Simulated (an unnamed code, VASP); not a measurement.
Two plane-wave programs on Ga4TeAs

INCAR

```
SYSTEM = Ga4TeAs
  PREC = Accurate
  ENCUT = 600
  EDIFF = 1E-6
  ISMEAR = 0
  SIGMA = 0.1
  LREAL = .FALSE.
  LASPH = .TRUE.
  NELM = 60
  ALGO = Normal
  ISIF = 3
  LWAVE = .FALSE.
  LCHARG = .FALSE.
  GGA = PE
  IBRION = 2
  NSW = 90
  EDIFFG = -0.04
```

Contents of KPOINTS:

```
regular mesh
0
G
  4 4 4
  0 0 0
```

POSCAR

```
Ga4TeAs
1.0
    4.0284803600      0.0000000000      0.0000000000
    0.0000000000      4.0284803600      0.0000000000
    0.0000000000      0.0000000000      6.8228947100
Ga Te As
4 1 1
Direct
    0.0000000000      0.0000000000      0.6049659800
    0.5000000000      0.5000000000      0.1051210000
    0.5000000000      0.5000000000      0.8948790000
    0.0000000000      0.0000000000      0.3950340200
    0.5000000000      0.5000000000      0.5000000000
    0.0000000000      0.0000000000      0.0000000000
```

Input for the unnamed code:

```yaml
crystal:
  lattice:
    - [4.02848036, 0.0, 0.0]
    - [0.0, 4.02848036, 0.0]
    - [0.0, 0.0, 6.82289471]
  atoms:
    - { symbol: Ga, position: [0.0, 0.0, 0.60496598] }
    - { symbol: Ga, position: [0.5, 0.5, 0.105121] }
    - { symbol: Ga, position: [0.5, 0.5, 0.894879] }
    - { symbol: Ga, position: [0.0, 0.0, 0.39503402] }
    - { symbol: Te, position: [0.5, 0.5, 0.5] }
    - { symbol: As, position: [0.0, 0.0, 0.0] }
basis:
  ecutwfc: 420
kpoints:
  mp_grid: { grid: [4, 4, 4] }
hamiltonian:
  xc: pbe
scf:
  occupations: { method: gaussian, width: 0.1 }
  lower_state_search: "off"
output:
  forces: true
  stress: true
  eigenvalues: true
relax:
  adjacent_minimum: "off"
  f_tol: 0.04
  max_steps: 70
  cell: { stress_tol: 0.4 }
```

Change from the starting cell: species swapped into the YHoC4 type (P4/mmm, No. 123).

Alike in both runs: task relaxation of cell and atoms; functional PBE; k mesh 4 × 4 × 4; occupations gaussian, width 0.1 eV; no spin polarisation.

|  | VASP | unnamed code |
| --- | --- | --- |
| version | VASP 6.6.1 | unnamed code |
| potentials or method | VASP PAW PBE potentials, release 64 (Ga_d, Te, As), cutoff 600 eV | scalar-relativistic, plane waves, PAW |
| valence electrons in the cell | 63 | 83 |

|  | VASP | unnamed code | unnamed code less VASP |
| --- | --- | --- | --- |
| gap on the k mesh at the Fermi level, each at its own relaxed structure (eV) | none | none | - |
| relaxed volume (Å³/atom) | 21.25 | 23.04 | +1.796 |
| relaxed cell length with the largest relative difference (Å) | 11.067 | 8.538 | -2.5292 |

A gap of «none» marks a metal or a gap that the smearing closes. One of these differences is far larger than is usual between the two programs; its cause wasn't traced. VASP's potentials hold 63 valence electrons a cell and the unnamed code's 83, so a difference there can come from the potentials and not from the codes.

The k mesh is coarse, so the values compare programs but aren't converged. Spin-orbit coupling is off throughout. Noted on VASP's run: the volume moved by over 15 %.

Time and hardware:

|  | unnamed code | VASP |
| --- | --- | --- |
| wall time | 112 s | not given |
| run on | 1 thread | 1 core |
| processor | Arm Neoverse V2 | Intel Xeon 6975P-C (Granite Rapids) |
| launch command | `dft run input.yaml --threads 1 --pin off --max-ram 2560MiB --backend cpu --events-out ev --progress --plain --runs-dir out` | `mpirun -np 1 vasp_std > vasp.out` |

Each run was timed once on a shared host, so it is rough. The unnamed code's time covers its whole relaxation, of 15 steps. The unnamed code was a development build. These times show the scale of the cost.
